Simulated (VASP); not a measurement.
# AlAs4: single point with PBE

The system is AlAs4.

```
Al As
1.0
     0.00000    2.45046   11.30958
     1.79005    0.00000   11.30958
     1.79005    2.45046    0.00000
Al As
1 4
Direct
  0.00000 0.00000 0.00000
  0.41612 0.41612 0.58388
  0.79197 0.79197 0.20803
  0.20803 0.20803 0.79197
  0.58388 0.58388 0.41612
```

The cell was generated, and may not be a known phase.

* Program: VASP 6.6.1
* Task: single point
* Functional: PBE
* Potentials or basis: VASP PAW PBE potentials, release 64 (Al, As)
* Cutoff: 500 eV
* k mesh: 6 × 6 × 6
* Occupations: gaussian, width 0.2 eV
* Spin: no spin polarisation

```
Pressure               : -0.1 GPa
Largest force          : 0.025 eV/Å
Band gap on the k mesh : zero (an odd number of electrons rules out a gap without spin polarisation)
```

Forces in eV/Å, atoms in the order of the input:
```
Al   0.000  0.000  0.000
As   0.000  0.000 -0.009
As   0.000  0.000  0.025
As   0.000  0.000 -0.025
As   0.000  0.000  0.009
```

Stress tensor (GPa, compression positive):
```
-0.28  0.00  0.00
 0.00  0.06  0.00
 0.00  0.00  0.03
```

Levels at points of the mesh, in eV from the Fermi level:
```tsv
k point	band 8	band 9	band 10	band 11	band 12	band 13	band 14	band 15	band 16	band 17
(0.00, 0.00, 0.00)	0.55	1.69	2.46	3.16	3.44	3.71	3.76	4.23	4.80	4.84
(0.50, 0.00, 0.00)	-4.82	-3.41	-1.34	-0.26	0.54	1.47	2.31	2.69	2.71	3.30
(0.50, 0.50, 0.00)	0.54	1.46	1.78	2.34	3.14	3.79	4.13	4.88	4.89	4.93
(0.50, 0.00, 0.50)	-3.08	-2.59	-2.23	-2.02	-1.19	-0.55	-0.45	0.31	1.11	1.45
(0.00, 0.50, 0.50)	-3.10	-2.40	-2.30	-2.13	-1.34	-1.19	0.54	0.66	0.68	1.27
```

Wall time 2.1 min on 1 thread of Intel Xeon 8481C, with other jobs on the host, peak memory 0.44 GiB.

Caveat: the k points lie up to 0.37 Å⁻¹ apart, too coarse for converged energies and pressures of a metal; an odd number of electrons without spin polarisation forces a metal; a magnetic or distorted state may lie lower.
